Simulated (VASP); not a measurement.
# SnO2 (C222_1) in VASP: a series of runs, part 2 of 2

VASP 6.6.1. The steps go on from the part before.

### Step 4. Single point, PBEsol+D3(BJ) (atoms displaced along a vibrational mode, the cell strained)

The input, INCAR:

```
SYSTEM = SnO2
PREC     = Accurate       ! precision mode
ENCUT    = 520            ! plane-wave cutoff, eV
EDIFF    = 1E-6           ! SCF threshold, eV
ISMEAR   = 0              ! smearing method
SIGMA    = 0.05           ! smearing width, eV
LREAL    = .False.        ! projectors in reciprocal space
LASPH    = .True.         ! aspherical terms in the spheres
NELM     = 60             ! most SCF steps
ALGO     = Normal         ! electronic algorithm
ISIF     = 2              ! what is computed and relaxed
LWAVE    = .False.        ! write WAVECAR
LCHARG   = .True.         ! write CHGCAR
GGA      = PS             ! functional
IVDW     = 12             ! dispersion correction
LELF     = .True.         ! ELF
LVHAR    = .True.       
NBANDS   = 35             ! bands
```

The input, KPOINTS:

```
Automatic mesh
0
Gamma
  12 12 4
  0 0 0
```

The input, POSCAR:

```
SnO2
1.0
    3.2310136259      0.0000000000      0.0000000000
   -1.6155068130      2.7981398800      0.0000000000
    0.0000000000      0.0000000000     10.2823205925
Sn O
2 4
Direct
   -0.1948457596      0.0000000000      0.5000000000
    0.1948457596      0.0000000000      0.0000000000
    0.4690545010      0.3333333333      0.4003665319
    0.8642788324      0.3333333333      0.0996334681
    0.1357211676      0.6666666667      0.5996334681
    0.5309454990      0.6666666667      0.9003665319
```

Potentials or basis: VASP PAW PBE potentials, release 64 (Sn_d, O).

Launch:

```sh
> cat potpaw_PBE.64/Sn_d/POTCAR potpaw_PBE.64/O/POTCAR > POTCAR
> mpirun -np 1 vasp_std > vasp.out
```

OUTCAR:

```text
SYSTEM = SnO2
   PREC = Accurate
   ENCUT = 520
   EDIFF = 1E-6
   ISMEAR = 0
   LREAL = .False.
   LASPH = .True.
   NELM = 60
   ISIF = 2
   GGA = PS
   IVDW = 12
 IVDW          = 12

 ion  position               nearest neighbor table
   1  0.805  0.000  0.500-   5 2.12   3 2.12   3 2.13   5 2.13   3 2.14   5 2.14
   2  0.195  0.000  0.000-   4 2.12   6 2.12   6 2.13   4 2.13   6 2.14   4 2.14
   3  0.469  0.333  0.400-   1 2.12   1 2.13   1 2.14
   4  0.864  0.333  0.100-   2 2.12   2 2.13   2 2.14
   5  0.136  0.667  0.600-   1 2.12   1 2.13   1 2.14
   6  0.531  0.667  0.900-   2 2.12   2 2.13   2 2.14

  LATTYP: Found a hexagonal cell.
 ALAT       =     3.2310136259
 C/A-ratio  =     3.1823823057

  Lattice vectors:

 A1 = (   3.2310136259,   0.0000000000,   0.0000000000)
 A2 = (  -1.6155068130,   2.7981398800,   0.0000000000)
 A3 = (   0.0000000000,   0.0000000000,  10.2823205925)

Analysis of symmetry for initial positions (statically):
=====================================================================
 Subroutine PRICEL returns:
 Original cell was already a primitive cell.

 Routine SETGRP: Setting up the symmetry group for a
 hexagonal supercell.

 Subroutine GETGRP returns: Found  4 space group operations
 (whereof  2 operations were pure point group operations)
 out of a pool of 24 trial point group operations.

The static configuration has the point symmetry C_2 .
 The point group associated with its full space group is D_2 .

Analysis of symmetry for dynamics (positions and initial velocities):
=====================================================================
 Subroutine PRICEL returns:
 Original cell was already a primitive cell.

 Routine SETGRP: Setting up the symmetry group for a
 hexagonal supercell.

 Subroutine GETGRP returns: Found  4 space group operations
 (whereof  2 operations were pure point group operations)
 out of a pool of 24 trial point group operations.

The dynamic configuration has the point symmetry C_2 .
 The point group associated with its full space group is D_2 .

[... 130 lines left out ...]
   LORBIT       =      0    0 simple, 1 ext, 2 COOP (PROOUT), +10 PAW based schemes
   GGA     = PS    functional components
   LHFCALC =     F    Hartree Fock is set to
   AEXX    =    0.0000 exact exchange contribution
   IVDW    =    12    specifies the selected vdW correction
   LEPSILON=     F    determine dielectric tensor
   LRPA    =     F    only Hartree local field effects (RPA)
 non-spin polarized calculation
 Gauss-broadening in eV      SIGMA  =   0.05
  energy-cutoff  :      520.00
  volume of cell :       92.96
 maximum number of plane-waves:      2556
   NGX = 13   NGY = 13   NGZ = 39

 number of electron      52.0000009 magnetization

 Free energy of the ion-electron system (eV)
  ---------------------------------------------------
  ext. energy  EPLUGINS =         0.00000000
  ---------------------------------------------------
  free energy    TOTEN  =       -38.53003169 eV

  energy without entropy =      -38.53003169  energy(sigma->0) =      -38.53003169

 E-fermi :   2.6621     XC(G=0):  -9.7304

 val. band max:        2.4520416336   @ k =  -0.1667   0.4167   0.0000
 cond. band min:       4.4218266038   @ k =   0.0000   0.0000   0.0000
 fundamental gap:      1.9697849702
 Fermi energy:         2.6621337380

 k-point     1 :       0.0000    0.0000    0.0000
  band No.  band energies     occupation
      1     -17.4544      2.00000
      2     -17.4539      2.00000
      3     -17.2467      2.00000
      4     -17.2466      2.00000
      5     -17.2464      2.00000
      6     -17.2464      2.00000
[... 901 lines left out ...]
     34      14.0605      0.00000
     35      14.2652      0.00000

 [... further k-points ...]

------------------------ aborting loop because EDIFF is reached ----------------------------------------

 Edisp (eV)   -0.87505

 E8    (eV) :    -0.5502

  FORCE on cell =-STRESS in cart. coord.  units (eV):
  Direction    XX          YY          ZZ          XY          YZ          ZX
  --------------------------------------------------------------------------------------
  -------------------------------------------------------------------------------------
  Total      -3.96490    -4.16217    -2.92403     0.00000     0.00000     0.00000
  in kB     -68.33501   -71.73495   -50.39564     0.00000     0.00000     0.00000
  external pressure =      -63.49 kB  Pullay stress =        0.00 kB

 VOLUME and BASIS-vectors are now :
 -----------------------------------------------------------------------------
  energy-cutoff  :      520.00
  volume of cell :       92.96
      direct lattice vectors                 reciprocal lattice vectors
     3.231013626  0.000000000  0.000000000     0.309500397  0.178690138  0.000000000
    -1.615506813  2.798139880  0.000000000     0.000000000  0.357380275  0.000000000
     0.000000000  0.000000000 10.282320592     0.000000000  0.000000000  0.097254311

 POSITION                                       TOTAL-FORCE (eV/Angst)
 -----------------------------------------------------------------------------------
      2.60146      0.00000      5.14116        -0.114846     -0.000000      0.000000
      0.62955      0.00000      0.00000         0.114846     -0.000000      0.000000
      0.97702      0.93271      4.11670         0.037692     -0.007805      0.432742
      2.25399      0.93271      1.02446        -0.037692     -0.007805     -0.432742
     -0.63849      1.86543      6.16562         0.037692      0.007805     -0.432742
      0.63849      1.86543      9.25786        -0.037692      0.007805      0.432742
 -----------------------------------------------------------------------------------
    total drift:                                0.000000      0.000000      0.000000

  FREE ENERGIE OF THE ION-ELECTRON SYSTEM (eV)
  ---------------------------------------------------
  free  energy   TOTEN  =       -39.4050774248 eV

  energy  without entropy=      -39.4050774248  energy(sigma->0) =      -39.40507742
```

OSZICAR:

```text
N       E                     dE             d eps       ncg     rms          rms(c)
DAV:   1     0.637003205977E+03    0.63700E+03   -0.24761E+04  9667   0.215E+03
DAV:   2     0.610770243364E+02   -0.57593E+03   -0.54323E+03  9966   0.582E+02
DAV:   3    -0.381527953177E+02   -0.99230E+02   -0.97532E+02  9913   0.207E+02
DAV:   4    -0.435358281524E+02   -0.53830E+01   -0.53376E+01 11427   0.531E+01
DAV:   5    -0.436730479280E+02   -0.13722E+00   -0.13700E+00 10740   0.898E+00    0.139E+01
DAV:   6    -0.385451509924E+02    0.51279E+01   -0.14890E+01 14068   0.621E+01    0.607E+00
DAV:   7    -0.385861864572E+02   -0.41035E-01   -0.18831E+00  9754   0.786E+00    0.309E+00
DAV:   8    -0.385376953084E+02    0.48491E-01   -0.19037E-01 13659   0.345E+00    0.891E-01
DAV:   9    -0.385285780351E+02    0.91173E-02   -0.27309E-02 13660   0.255E+00    0.128E-01
DAV:  10    -0.385299293001E+02   -0.13513E-02   -0.58451E-03 11371   0.766E-01    0.698E-02
DAV:  11    -0.385300056889E+02   -0.76389E-04   -0.48522E-04 14540   0.243E-01    0.243E-02
DAV:  12    -0.385300318495E+02   -0.26161E-04   -0.48313E-05 11078   0.434E-02    0.142E-02
DAV:  13    -0.385300316916E+02    0.15786E-06   -0.73689E-06 11315   0.221E-02
   1 F= -.39405077E+02 E0= -.39405077E+02  d E =-.507209E-11
```

Wall time 3 min (1 thread of Intel Xeon Platinum 8559C (Emerald Rapids), shared host); peak memory 0.44 GiB.

What came out:

| Quantity | Value |
| --- | --- |
| Free energy | -39.4051 eV |
| Pressure | -6.3 GPa |
| Largest force | 0.434 eV/Å |
| Band gap on the k mesh | 1.97 eV (least direct gap 2.25 eV) |
| Dispersion energy per atom | -0.146 eV |

Forces in eV/Å, atoms in the order of the input:
```
Sn  -0.115  0.000  0.000
Sn   0.115  0.000  0.000
O    0.038 -0.008  0.433
O   -0.038 -0.008 -0.433
O    0.038  0.008 -0.433
O   -0.038  0.008  0.433
```

Caveat: the cell differs from its parent crystal (atoms displaced along a vibrational mode, the cell strained); the cell stands under tension; the PAW data sets were made with another functional, which shifts forces and pressure a little; spin-orbit coupling is left out, which moves the levels of the heavy elements.

### Step 5. Summary

```tsv
cell	gap on the mesh (eV)	pressure (GPa)	largest force (eV/Å)
a = 3.178, b = 3.178, c = 10.113 Å, angles 90.0, 90.0, 120.0°, 6 atoms, atomic positions A	2.16	0.6	0.07
a = 3.231, b = 3.231, c = 10.282 Å, angles 90.0, 90.0, 120.0°, 6 atoms, atomic positions A	1.87	-6.2	0.47
a = 3.231, b = 3.231, c = 10.282 Å, angles 90.0, 90.0, 120.0°, 6 atoms, atomic positions B	1.97	-6.3	0.43
```

Alike in all rows: task single point; level PBEsol+D3(BJ); potentials or basis VASP PAW PBE potentials, release 64 (Sn_d, O); no spin polarisation; k mesh 12 × 12 × 4; cutoff (eV) 520; smearing gaussian 0.05 eV.

Caveats: the PAW data sets were made with another functional, which shifts forces and pressure a little; spin-orbit coupling is left out, which moves the levels of the heavy elements; the cell stands under tension (at least some runs).

Absolute energies hang on the potentials; compare differences alone.
